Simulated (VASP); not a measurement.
Write the native input for VASP 6.6.1 that does the following.

| Item | Value |
| --- | --- |
| Task | relaxation of cell and atoms |
| Functional | PBE |
| Potentials or basis | VASP PAW PBE potentials, release 64 (Bi_d) |
| Cutoff | 500 eV |
| k mesh | 6 × 6 × 1 |
| Occupations | fermi-dirac, width 0.02 eV |
| Spin | no spin polarisation |
| Dipole correction | yes |
| Further INCAR settings | ALGO = Normal; EDIFF = 1e-07; NELMDL = -8; IBRION = 2; EDIFFG = -0.005; NSW = 80; ISIF = 3 |

The structure of Bi lies in POSCAR:

```
Bi
1.0
    4.2881372000      0.0000000000      0.0000000000
   -2.1440686000      3.7136357501      0.0000000000
    0.0000000000      0.0000000000     17.0000000000
Bi
2
Direct
    0.3333333333      0.6666666667      0.5000000000
    0.6666666667      0.3333333333      0.5956785176
```

The input as run:

INCAR

```
SYSTEM = Bi
PREC = Accurate ; ENCUT = 500
EDIFF = 1E-7 ; ISMEAR = -1
SIGMA = 0.02 ; LREAL = .False.
LASPH = .True. ; NELM = 120
ALGO = Normal ; ISIF = 3
LWAVE = .False. ; LCHARG = .False.
LDIPOL = .True. ; IDIPOL = 3
DIPOL = 0.5 0.5 0.548 ; GGA = PE
IBRION = 2 ; NSW = 80
EDIFFG = -0.005 ; GGA_COMPAT = .False.
NELMIN = 4 ; NELMDL = -8
LATTICE_CONSTRAINTS = .TRUE. .TRUE. .FALSE.
```

KPOINTS

```
Automatic mesh
0
Gamma
  6 6 1
  0 0 0
```

Potentials or basis: VASP PAW PBE potentials, release 64 (Bi_d).

Command:

```bash
$ cat potpaw_PBE.64/Bi_d/POTCAR > POTCAR
$ mpirun -np 1 vasp_std > vasp.out
```

Results of the run:

```
Relaxed cell                          : a = 4.349 Å, b = 4.349 Å, c = 17.000 Å, α = 90.00°, β = 90.00°, γ = 120.00°
Space group after relaxing (to 0.1 Å) : P-3m1 (No. 164)
Energy gained by relaxing             : 32.4 meV/atom
Ionic steps                           : 6
```

Caveat: the relaxation moved the vacuum too, so the length across it says nothing of the material.

Wall time 2.6 min on 1 thread of Intel(R) Xeon(R) 6975P-C (Granite Rapids), with other jobs on the host, peak memory 0.35 GiB.
